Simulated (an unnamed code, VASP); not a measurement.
## Two plane-wave programs on Sc2Al

```
Sc Al
1.0
     4.85090    0.00000    0.00000
    -2.42545    4.20100    0.00000
     0.00000    0.00000    6.08545
Sc Al
4 2
Direct
  0.00000 0.00000 0.00000
  0.00000 0.00000 0.50000
  0.33333 0.66667 0.75000
  0.66667 0.33333 0.25000
  0.33333 0.66667 0.25000
  0.66667 0.33333 0.75000
```

Alike in both runs: functional PBEsol; k mesh 12 × 12 × 6; occupations gaussian, width 0.1 eV; no spin polarisation.

The unnamed code relaxed the structure, and its values are those at the end. VASP's run is a single point on that final structure, the one shown.

|  | VASP | unnamed code |
| --- | --- | --- |
| version | VASP 6.6.1 | unnamed code |
| potentials or method | VASP PAW PBE potentials, release 64 (Sc_sv, Al), cutoff 520 eV | scalar-relativistic, plane waves, PAW |
| valence electrons in the cell | 50 | 50 |

The unnamed code gave:

| Quantity | Value |
| --- | --- |
| gap on the k mesh at the Fermi level (eV) | none |
| pressure (GPa) | 0.0 |

Problem. Estimate VASP's values.

Solution. gap on the k mesh at the Fermi level (eV): none; pressure (GPa): 0.1.

VASP's potentials were made for PBE, not for PBEsol. A gap of «none» marks a metal or a gap that the smearing closes. With one functional, cell and mesh, what is left measures potentials, basis and numerics.

How long it took:

|  | unnamed code | VASP |
| --- | --- | --- |
| wall time | 103 s | not given |
| run on | 1 thread | 1 core |
| processor | Arm Neoverse V1 | Intel Xeon Platinum 8559C (Emerald Rapids) |
| launch command | `dft run input.yaml --threads 1 --pin off --max-ram 2560MiB --backend cpu --events-out ev --progress --plain --runs-dir out` | `mpirun -np 1 vasp_std > vasp.out` |

Each time is that of a single run on a shared host, so it is rough. The unnamed code's time covers its whole relaxation, of 5 steps. The unnamed code was a development build. These times show the scale of the cost.
